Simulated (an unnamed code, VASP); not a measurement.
## C in VASP and in the unnamed code

Contents of INCAR:

```
PREC = Accurate
ENCUT = 600
EDIFF = 1E-7
ISMEAR = 0
SIGMA = 0.1
LREAL = False
LASPH = True
NELM = 120
ALGO = Normal
ISIF = 3
LWAVE = False
LCHARG = False
GGA = PE
IBRION = 2
NSW = 90
EDIFFG = -0.04
GGA_COMPAT = False
NELMIN = 4
```

Contents of KPOINTS:

```
regular mesh
0
Gamma
  8 8 6
```

File POSCAR:

```
C
1.0
    2.1345895944     -1.2327955467      0.0000000000
    2.1345895944      1.2327955467      0.0000000000
   -0.0815177473      0.0000000000      3.3272567535
C
2
Direct
    0.3329951478      0.3329951478      0.0000050063
    0.6670048522      0.6670048522      0.9999949937
```

Input for the unnamed code:

```yaml
crystal:
  lattice:
    - [2.1345895944, -1.2327955467, 0.0]
    - [2.1345895944, 1.2327955467, 0.0]
    - [-0.0815177473, 0.0, 3.3272567535]
  atoms:
    - { symbol: C, position: [0.3329951478, 0.3329951478, 5.0063e-06] }
    - { symbol: C, position: [0.6670048522, 0.6670048522, 0.9999949937] }
basis:
  ecutwfc: 420
kpoints:
  mp_grid: { grid: [8, 8, 6] }
hamiltonian:
  xc: pbe
scf:
  occupations: { method: gaussian, width: 0.1 }
  lower_state_search: "off"
output:
  forces: true
  stress: true
  eigenvalues: true
relax:
  adjacent_minimum: "off"
  f_tol: 0.04
  max_steps: 70
  cell: { stress_tol: 0.4 }
```

Change from the starting cell: the structure that the rattled cell fell into.

Alike in both runs: task relaxation of cell and atoms; functional PBE; k mesh 8 × 8 × 6; occupations gaussian, width 0.1 eV; no spin polarisation.

|  | VASP | unnamed code |
| --- | --- | --- |
| version | VASP 6.6.1 | unnamed code |
| potentials or method | VASP PAW PBE potentials, release 64 (C), cutoff 600 eV | scalar-relativistic, plane waves, PAW |
| valence electrons in the cell | 8 | 8 |

|  | VASP | unnamed code | unnamed code less VASP |
| --- | --- | --- | --- |
| gap on the k mesh at the Fermi level, each at its own relaxed structure (eV) | 1.53 | 1.62 | +0.090 |
| relaxed volume (Å³/atom) | 10.58 | 10.86 | +0.283 |
| relaxed cell length with the largest relative difference (Å) | 4.014 | 4.130 | +0.1160 |

Noted on VASP's run: the volume moved by over 15 %.

Cost of the runs:

|  | VASP | unnamed code |
| --- | --- | --- |
| wall time | not given | 35 s |
| run on | 1 core | 1 thread |
| processor | Intel Xeon 6975P-C (Granite Rapids) | Intel Xeon at 2.5 GHz (Skylake/Cascade Lake) |
| launch command | `mpirun -np 1 vasp_std > vasp.out` | `dft run input.yaml --threads 1 --pin off --max-ram 2560MiB --backend cpu --events-out ev --progress --plain --runs-dir out` |

Each time is that of a single run on a shared host, so it is rough. The unnamed code's time covers its whole relaxation, of 11 steps. The unnamed code was a development build.
